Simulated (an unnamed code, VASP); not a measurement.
**Two plane-wave programs on MnS**

Contents of INCAR:

```
SYSTEM = MnS
PREC = Accurate ; ENCUT = 500
EDIFF = 1E-6 ; ISMEAR = 0
SIGMA = 0.0155 ; LREAL = .FALSE.
LASPH = .TRUE. ; NELM = 200
ALGO = Normal ; ISIF = 2
LWAVE = .FALSE. ; LCHARG = .FALSE.
ISPIN = 2 ; MAGMOM = 4.5 0
LORBIT = 11 ; LMAXMIX = 4
GGA = PE ; NBANDS = 20
GGA_COMPAT = .FALSE.
```

Contents of KPOINTS:

```
Automatic mesh
0
G
  6 6 6
  0 0 0
```

The input POSCAR:

```
MnS
1.0
    0.0000000000      2.6589173000      2.6589173000
    2.6589173000      0.0000000000      2.6589173000
    2.6589173000      2.6589173000      0.0000000000
Mn S
1 1
Direct
    0.0000000000      0.0000000000      0.0000000000
    0.5000000000      0.5000000000      0.5000000000
```

Input for the unnamed code:

```yaml
crystal:
  lattice:
    - [0.0, 2.6589173, 2.6589173]
    - [2.6589173, 0.0, 2.6589173]
    - [2.6589173, 2.6589173, 0.0]
  atoms:
    - { symbol: Mn, position: [0.0, 0.0, 0.0], spin: 4.5 }
    - { symbol: S, position: [0.5, 0.5, 0.5] }
kpoints:
  mp_grid: { grid: [6, 6, 6], shift: [0.0, 0.0, 0.0] }
  band_path:
    path:
      - [0.375, 0.375, 0.75]
      - [0.0, 0.0, 0.0]
      - [0.5, 0.5, 0.5]
      - [0.5, 0.25, 0.75]
      - [0.5, 0.0, 0.5]
    npoints: 13
magnetization:
  spin_polarized: true
scf:
  occupations: { method: gaussian, width: 0.0155 }
  lower_state_search: "off"
  max_iter: 200
hamiltonian:
  pseudopotentials: { kind: paw }
  xc: pbe
basis:
  ecutwfc: 420
  fft_grid_basis: typed
output:
  forces: true
  stress: true
  eigenvalues: true
  bader: true
  populations: true
  elf: true
  write_potential: true
  volumetric_format: npy
  dos:
    e_range: [-12, 8]
    de: 0.05
    projected: { site_lists: { Mn: [Mn], S: [S] } }
checkpoint:
  read: saved_state
```

Alike in both runs: task single point; functional PBE; k mesh 6 × 6 × 6; occupations gaussian, width 0.0155 eV; collinear spin.

```csv
,VASP,unnamed code
version,VASP 6.6.1,unnamed code
potentials or method,"VASP PAW PBE potentials, release 64 (Mn_pv, S), cutoff 500 eV",PAW plane waves
valence electrons in the cell,19,21
```

|  | VASP | unnamed code | unnamed code less VASP |
| --- | --- | --- | --- |
| pressure (GPa) | -7.2 | -7.1 | +0.04 |
| net moment per atom (μB) | 2.35 | 2.35 | -0.001 |
| size of the moment on the site where the two differ most (μB) | 0.09 | 0.13 | +0.036 |

Site moments also hang on the region over which each program counts them. VASP's potentials hold 19 valence electrons a cell and the unnamed code's 21, so a difference there can come from the potentials and not from the codes. The unnamed code's warnings: stability check not made.
